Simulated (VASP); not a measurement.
Set up this calculation in VASP 6.6.1, as the native input.

* Task: single point
* Functional: RPBE
* Potentials or basis: VASP PAW PBE potentials, release 64 (Ni)
* Cutoff: 520 eV
* k mesh: 10 × 10 × 15
* Occupations: fermi-dirac, width 0.1 eV
* Spin: no spin polarisation
* Dipole correction: no
* Further INCAR settings: ALGO = Normal; EDIFF = 1e-06; NBANDS = 22

The structure of Ni lies in POSCAR:

```
Ni
1.0
    4.0851336544      0.0000000000      0.0000000000
   -2.0425668272      3.5378295225      0.0000000000
    0.0000000000      0.0000000000      2.4589377664
Ni
3
Direct
    0.0000000000      1.0000000000      0.0000000000
    0.3333333333      0.6666666667      0.5000000000
    0.6666666667      0.3333333333      0.5000000000
```

This cell differs from its parent crystal: volume scaled by 1.04.

One way to write it, as run:

INCAR

```
SYSTEM = Ni
  PREC = Accurate
  ENCUT = 520
  EDIFF = 1E-6
  ISMEAR = -1
  SIGMA = 0.1
  LREAL = .False.
  LASPH = .True.
  NELM = 60
  ALGO = Normal
  ISIF = 2
  LWAVE = .False.
  LCHARG = .True.
  GGA = RP
  LELF = .True.
  LVHAR = .True.
  NBANDS = 22
```

KPOINTS

```
regular mesh
0
Gamma
  10 10 15
  0 0 0
```

Potentials or basis: VASP PAW PBE potentials, release 64 (Ni).

Run with:

```console
$ cat potpaw_PBE.64/Ni/POTCAR > POTCAR
$ mpirun -np 1 vasp_std > vasp.out
```

Results of the run:

The pressure is -5.9 GPa. The band gap on the k mesh is zero (band 15 reaches 8.56 eV, above the bottom of band 16 at 8.05 eV).

Caveat: the PAW data sets were made with another functional, which shifts forces and pressure a little; the run has no spin polarisation.

Run time: 70 s on 1 thread of Intel(R) Xeon(R) Platinum 8259CL CPU @ 2.50GHz (Skylake/Cascade Lake), with other jobs on the host, peak memory 0.19 GiB.
